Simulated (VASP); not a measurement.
# Li3Be2Si2O8 (a cell with a defect) in VASP: single point with r2SCAN

Aim: the single point of Li3Be2Si2O8 (a cell with a defect) with r2SCAN.

Everything below comes from runs of VASP 6.6.1. Logs are shortened: lines on timing, memory, paths and dates and some standing lists are left out, and cuts for length are marked.

## 1. The cell of the first run

The cell holds a defect, 15 atoms: a = 4.743 Å, b = 5.051 Å, c = 6.243 Å, α = 92.47°, β = 91.68°, γ = 89.70°.

## 2. Single point, r2SCAN, collinear spin

The input, POSCAR:

```
Li3Be2Si2O8
1.0
    4.7425320000      0.0117070000     -0.0559560000
    0.0123830000      5.0502730000     -0.1088070000
   -0.1090730000     -0.1348310000      6.2403160000
Li Be Si O
3 2 2 8
Direct
    0.0048900000      0.1409500000      0.5620720000
    0.5030270000      0.3226610000      0.7340390000
    0.9736970000      0.6560520000      0.2436660000
    0.5128880000      0.3324430000      0.2400280000
    0.0188250000      0.6658320000      0.7572760000
    0.9866120000      0.1686760000      0.9884570000
    0.5359500000      0.8123100000      0.5241990000
    0.3263060000      0.1818780000      0.0672800000
    0.8499850000      0.8212220000      0.5519230000
    0.4192010000      0.1602300000      0.4619800000
    0.9002960000      0.8418540000      0.9500560000
    0.4262510000      0.6578270000      0.2353900000
    0.9287000000      0.3423430000      0.7311360000
    0.8529380000      0.3586330000      0.2105080000
    0.3408460000      0.6559670000      0.7145550000
```

The input, INCAR.step1:

```
PREC = Accurate
ENCUT = 520
ISMEAR = -1
SIGMA = 0.1
LREAL = Auto
LASPH = True
NELM = 150
ISPIN = 2
MAGMOM = 0 0 0 -0.01 0 -0.01 -0.01 0.32 0.02 0.27 0.17 0.65 0.07 0.14 0.12
NELECT = 68.0
NBANDS = 52
GGA = PE
ALGO = Normal
EDIFF = 1E-4
LWAVE = True
LCHARG = False
```

The input, INCAR.step2:

```
PREC = Accurate
ENCUT = 520
EDIFF = 1E-6
ISMEAR = -1
SIGMA = 0.1
LREAL = Auto
LASPH = True
NELM = 150
ALGO = Normal
ISIF = 2
LWAVE = False
LCHARG = False
ISPIN = 2
MAGMOM = 0 0 0 -0.01 0 -0.01 -0.01 0.32 0.02 0.27 0.17 0.65 0.07 0.14 0.12
LORBIT = 11
METAGGA = R2SCAN
LMIXTAU = True
NELECT = 68.0
NBANDS = 52
ISTART = 1
```

The input, KPOINTS:

```
Automatic mesh
0
Gamma
  4 4 3
  0 0.5 0
```

Potentials or basis: VASP PAW PBE potentials, release 64 (Li_sv, Be, Si, O).

Command:

```sh
> cat potpaw_PBE.64/Li_sv/POTCAR potpaw_PBE.64/Be/POTCAR potpaw_PBE.64/Si/POTCAR potpaw_PBE.64/O/POTCAR > POTCAR
> cp INCAR.step1 INCAR
> mpirun -np 1 vasp_std > vasp.out
> cp INCAR.step2 INCAR
> mpirun -np 1 vasp_std > vasp.out
```

OUTCAR:

```text
PREC = Accurate
   ENCUT = 520
   EDIFF = 1E-6
   ISMEAR = -1
   LREAL = Auto
   LASPH = True
   NELM = 150
   ISIF = 2
   ISPIN = 2
   LORBIT = 11
   METAGGA = R2SCAN
   NELECT = 68.0
   ISTART = 1

 ion  position               nearest neighbor table
   1  0.005  0.141  0.562-  13 1.49   9 1.78  10 2.08   6 2.66   7 2.78
   2  0.503  0.323  0.734-  15 1.85  10 1.89  13 2.02   7 2.85   7 2.86   6 2.87
   3  0.974  0.656  0.244-  14 1.61  11 2.11  12 2.15   9 2.16   7 2.84   6 2.88
   4  0.513  0.332  0.240-   8 1.55  14 1.64  12 1.69  10 1.74
   5  0.019  0.666  0.757-  15 1.56  11 1.58  13 1.69   9 1.71
   6  0.987  0.169  0.988-   8 1.67  11 1.71  14 1.78  13 1.88   1 2.66   2 2.87   3 2.88
   7  0.536  0.812  0.524-   9 1.50  15 1.75  10 1.89  12 1.99   1 2.78   3 2.84   2 2.85   2 2.86

   8  0.326  0.182  0.067-   4 1.55   6 1.67
   9  0.850  0.821  0.552-   7 1.50   5 1.71   1 1.78   3 2.16
  10  0.419  0.160  0.462-   4 1.74   2 1.89   7 1.89   1 2.08
  11  0.900  0.842  0.950-   5 1.58   6 1.71   3 2.11
  12  0.426  0.658  0.235-   4 1.69   7 1.99   3 2.15
  13  0.929  0.342  0.731-   1 1.49   5 1.69   6 1.88   2 2.02
  14  0.853  0.359  0.211-   3 1.61   4 1.64   6 1.78
  15  0.341  0.656  0.715-   5 1.56   7 1.75   2 1.85

  LATTYP: Found a triclinic cell.
 ALAT       =     6.2427253742
 B/A-ratio  =     0.8091754562
 C/A-ratio  =     0.7597445440
 COS(alpha) =     0.0051730690
 COS(beta)  =     0.0293174086
 COS(gamma) =     0.0431672529

  Lattice vectors:

 A1 = (   0.1090730000,   0.1348310000,  -6.2403160000)
 A2 = (   0.0123830000,   5.0502730000,  -0.1088070000)
 A3 = (   4.7425320000,   0.0117070000,  -0.0559560000)

Analysis of symmetry for initial positions (statically):
=====================================================================
 Subroutine PRICEL returns:
 Original cell was already a primitive cell.

 Routine SETGRP: Setting up the symmetry group for a
 triclinic supercell.

 Subroutine GETGRP returns: Found  1 space group operations
 (whereof  1 operations were pure point group operations)
 out of a pool of  2 trial point group operations.

The static configuration has the point symmetry C_1 .

Analysis of symmetry for dynamics (positions and initial velocities):
=====================================================================
 Subroutine PRICEL returns:
 Original cell was already a primitive cell.

 Routine SETGRP: Setting up the symmetry group for a
 triclinic supercell.

 Subroutine GETGRP returns: Found  1 space group operations
 (whereof  1 operations were pure point group operations)
 out of a pool of  2 trial point group operations.

The dynamic configuration has the point symmetry C_1 .

Analysis of structural, dynamic, and magnetic symmetry:
=====================================================================
 Subroutine PRICEL returns:
 Original cell was already a primitive cell.

 Routine SETGRP: Setting up the symmetry group for a
 triclinic supercell.

 Subroutine GETGRP returns: Found  1 space group operations
 (whereof  1 operations were pure point group operations)
 out of a pool of  2 trial point group operations.

The overall configuration has the point symmetry C_1 .

 Subroutine INISYM returns: Found  1 space group operations
 (whereof  1 operations are pure point group operations),
 and found     1 'primitive' translations

----------------------------------------------------------------------------------------

                                     Primitive cell

  volume of cell :     149.3612

  direct lattice vectors                    reciprocal lattice vectors
     4.742532000  0.011707000 -0.055956000     0.210902292 -0.000437904  0.003676849
     0.012383000  5.050273000 -0.108807000    -0.000438606  0.198102226  0.004272617
    -0.109073000 -0.134831000  6.240316000     0.001883482  0.003450211  0.160355763
[... 108 lines left out ...]
   NELM   =    150;   NELMIN=  2; NELMDL=  0     # of ELM steps
   EDIFF  = 0.1E-05   stopping-criterion for ELM
   LREAL  =      T    real-space projection
   EDIFFG = 0.1E-04   stopping-criterion for IOM
   NSW    =      0    number of steps for IOM
   IBRION =     -1    ionic relax: 0-MD 1-quasi-New 2-CG
   NFREE  =      0    steps in history (QN), initial steepest desc. (CG)
   ISIF   =      2    stress and relaxation
   ISYM   =      2    0-nonsym 1-usesym 2-fastsym
   POTIM  = 0.5000    time-step for ionic-motion
   TEBEG  =    0.0;   TEEND  =   0.0 temperature during run
   PSTRESS=    0.0 pullay stress
   NELECT =      68.0000    total number of electrons
   NUPDOWN=      -1.0000    fix difference up-down
   EMIN   =  10.00;   EMAX   =-10.00  energy-range for DOS
   EFERMI =   0.00;   METHOD = LEGACY
   ISMEAR =    -1;   SIGMA  =   0.10  broadening in eV -4-tet -1-fermi 0-gaus
   EFERMI_NEDOS =   21; number of points for ismear=-14 and -15
   IALGO  =     38    algorithm
   IMIX   =      4    mixing-type and parameters
     AMIX     =   0.40;   BMIX     =  1.00
     AMIX_MAG =   1.60;   BMIX_MAG =  1.00
  volume/ion in A,a.u.               =       9.96        67.20
  Fermi-wavevector in a.u.,A,eV,Ry     =   1.259404  2.379929 21.580188  1.586099
  Thomas-Fermi vector in A             =   2.392966
   LORBIT       =     11    0 simple, 1 ext, 2 COOP (PROOUT), +10 PAW based schemes
   METAGGA = R2SCAN    functional components
   LHFCALC =     F    Hartree Fock is set to
   AEXX    =    0.0000 exact exchange contribution
   IVDW    =     0    specifies the selected vdW correction
   LEPSILON=     F    determine dielectric tensor
   LRPA    =     F    only Hartree local field effects (RPA)
 spin polarized calculation
  energy-cutoff  :      520.00
  volume of cell :      149.36
 maximum number of plane-waves:      4039
   NGX = 17   NGY = 19   NGZ = 23

 number of electron      67.9999988 magnetization       1.9961293

 Free energy of the ion-electron system (eV)
  ---------------------------------------------------
  ext. energy  EPLUGINS =         0.00000000
  ---------------------------------------------------
  free energy    TOTEN  =      -116.53891787 eV

  energy without entropy =     -116.42697419  energy(sigma->0) =     -116.48294603

 E-fermi :   1.2811     XC(G=0): -10.1858

 val. band max:        1.2759414807   @ k =  -0.0000   0.1250   0.3333
 cond. band min:       1.2853765017   @ k =  -0.2500   0.1250  -0.0000
 fundamental gap:      0.0094350210
 Fermi energy:         1.2810532634

 spin component 1

 k-point     1 :       0.0000    0.1250   -0.0000
  band No.  band energies     occupation
      1     -42.4444      1.00000
      2     -42.3040      1.00000
      3     -41.7601      1.00000
      4     -18.5594      1.00000
      5     -17.9311      1.00000
      6     -17.3943      1.00000
[... 1165 lines left out ...]
     45      12.9456      0.00000
     46      13.2575      0.00000
 Fermi energy:         1.2810532634

 spin component 2

 k-point     1 :       0.0000    0.1250   -0.0000
  band No.  band energies     occupation
      1     -42.4403      1.00000
      2     -42.3038      1.00000
      3     -41.7608      1.00000
      4     -18.3992      1.00000
      5     -17.4248      1.00000
      6     -16.6041      1.00000
[... 1165 lines left out ...]
     45      13.0903      0.00000
     46      13.3113      0.00000
 [bands above 46 left out]

------------------------ aborting loop because EDIFF is reached ----------------------------------------

  FORCE on cell =-STRESS in cart. coord.  units (eV):
  Direction    XX          YY          ZZ          XY          YZ          ZX
  --------------------------------------------------------------------------------------
  -------------------------------------------------------------------------------------
  Total       -3.3590915    -14.4313103    -20.7172094     -0.4887987      9.7250753      0.5726435
  in kB      -36.0325079   -154.8026616   -222.2306277     -5.2432756    104.3195319      6.1426670
  external PRESSURE =    -137.6885991 kB  Pullay stress =       0.0000000 kB

 VOLUME and BASIS-vectors are now :
 -----------------------------------------------------------------------------
  energy-cutoff  :      520.00
  volume of cell :      149.36
      direct lattice vectors                 reciprocal lattice vectors
     4.742532000  0.011707000 -0.055956000     0.210902292 -0.000437904  0.003676849
     0.012383000  5.050273000 -0.108807000    -0.000438606  0.198102226  0.004272617
    -0.109073000 -0.134831000  6.240316000     0.001883482  0.003450211  0.160355763

 POSITION                                       TOTAL-FORCE (eV/Angst)
 -----------------------------------------------------------------------------------
     -0.03637      0.63611      3.49190         1.810198     -2.606321     -4.873624
      2.30955      1.53644      4.51738        -0.046073      0.312896      0.488597
      4.59934      3.29179      1.39469         0.863967      2.611327     -0.016066
      2.41032      1.65257      1.43298         0.075316     -0.324122      0.686283
      0.01492      3.26075      4.65214        -0.570396     -0.500243     -0.587344
      4.57331      0.73014      6.09472        -0.098684      0.732060      0.381785
      2.49464      4.03798      3.15279        -7.613665      1.094807     -1.785310
      1.54243      0.91328      0.38180        -1.010498      0.036231     -1.982044
      3.98105      4.08293      3.30726         3.920610     -1.330455     -0.328009
      1.93967      0.75182      2.84201         0.697553     -3.131514      0.773577
      4.17648      4.13404      5.78667         0.775018      2.895175      1.419967
      2.00398      3.29546      1.37348         0.761607      0.133159      3.516484
      4.32888      1.64122      4.47330        -1.233349      2.001867      8.117446
      4.02657      1.79280      1.22689        -1.003152     -4.347764     -2.749966
      1.54666      3.22046      4.36860         2.671547      2.422897     -3.061776
 -----------------------------------------------------------------------------------
    total drift:                               -0.104753     -0.007675      0.027339

  FREE ENERGIE OF THE ION-ELECTRON SYSTEM (eV)
  ---------------------------------------------------
  free  energy   TOTEN  =      -116.5389178675 eV

  energy  without entropy=     -116.4269741931  energy(sigma->0) =     -116.48294603

 total charge

# of ion       s       p       d       tot
------------------------------------------
    1        2.056   0.072   0.000   2.128
    2        2.021   0.024   0.000   2.045
    3        2.028   0.032   0.000   2.059
    4        0.410   0.765   0.000   1.175
    5        0.422   0.797   0.000   1.219
    6        0.617   0.817   0.000   1.434
    7        0.647   0.879   0.000   1.526
    8        1.570   3.514   0.000   5.084
    9        1.574   3.699   0.000   5.273
   10        1.562   3.435   0.000   4.997
   11        1.565   3.516   0.000   5.081
   12        1.590   3.269   0.000   4.860
   13        1.572   3.545   0.000   5.117
   14        1.568   3.539   0.000   5.107
   15        1.564   3.531   0.000   5.095
--------------------------------------------------
tot         20.766  31.433   0.000  52.199

 magnetization (x)

# of ion       s       p       d       tot
------------------------------------------
    1       -0.000  -0.000   0.000  -0.001
    2        0.000   0.001   0.000   0.001
    3        0.000   0.000   0.000   0.000
    4       -0.007  -0.016   0.000  -0.023
    5       -0.002  -0.004   0.000  -0.006
    6       -0.005  -0.011   0.000  -0.017
    7       -0.007  -0.014   0.000  -0.021
    8        0.007   0.322   0.000   0.329
    9        0.000   0.026   0.000   0.026
   10        0.005   0.245   0.000   0.249
   11        0.004   0.174   0.000   0.177
   12        0.011   0.614   0.000   0.626
   13        0.001   0.072   0.000   0.073
   14        0.002   0.139   0.000   0.142
   15        0.002   0.121   0.000   0.123
--------------------------------------------------
tot          0.011   1.667   0.000   1.678
```

Wall time 14 min (1 thread of Intel Xeon 6975P-C (Granite Rapids), shared host); peak memory 0.48 GiB.

Results:

- Free energy: -116.5389 eV
- Largest force: 8.451 eV/Å
- Net moment: 2.00 μB per cell
- Site moments: Li -0.00, +0.00; Be -0.02, -0.01; Si -0.02; O +0.33, +0.03, +0.25, +0.18, +0.63, +0.07, +0.14, +0.12 μB
- Valence electrons inside the program's atomic spheres: Li 2.13, 2.04, 2.06; Be 1.18, 1.22; Si 1.43, 1.53; O 5.08, 5.27, 5.00, 4.86, 5.12, 5.11, 5.09

Forces on the atoms (eV/Å):
```
Li   1.810 -2.606 -4.874
Li  -0.046  0.313  0.489
Li   0.864  2.611 -0.016
Be   0.075 -0.324  0.686
Be  -0.570 -0.500 -0.587
Si  -0.099  0.732  0.382
Si  -7.614  1.095 -1.785
O   -1.010  0.036 -1.982
O    3.921 -1.330 -0.328
O    0.698 -3.132  0.774
O    0.775  2.895  1.420
O    0.762  0.133  3.516
O   -1.233  2.002  8.117
O   -1.003 -4.348 -2.750
O    2.672  2.423 -3.062
```

Levels at points of the mesh, in eV from the Fermi level:
Spin up:
```
           k point  band 32  band 33  band 34  band 35  band 36  band 37  band 38  band 39
(0.00, 0.12, 0.00)    -1.06    -0.88    -0.77    -0.58     5.14     6.95     7.97     8.73
```
Spin down:
```csv
k point,band 30,band 31,band 32,band 33,band 34,band 35,band 36,band 37
"(0.00, 0.12, 0.00)",-0.73,-0.58,-0.32,-0.13,0.08,0.72,5.29,7.09
```

Caveat: the cell carries a net charge on a neutralising background, which shifts energy and pressure; the cell is charged against a uniform background, so pressure and absolute levels hang on convention; the cutoff is under 1.25 times the usual one of these potentials, so pressure, stress and relaxed cells hold a basis-set (Pulay) error; the PAW data sets were made with another functional, which shifts forces and pressure a little.
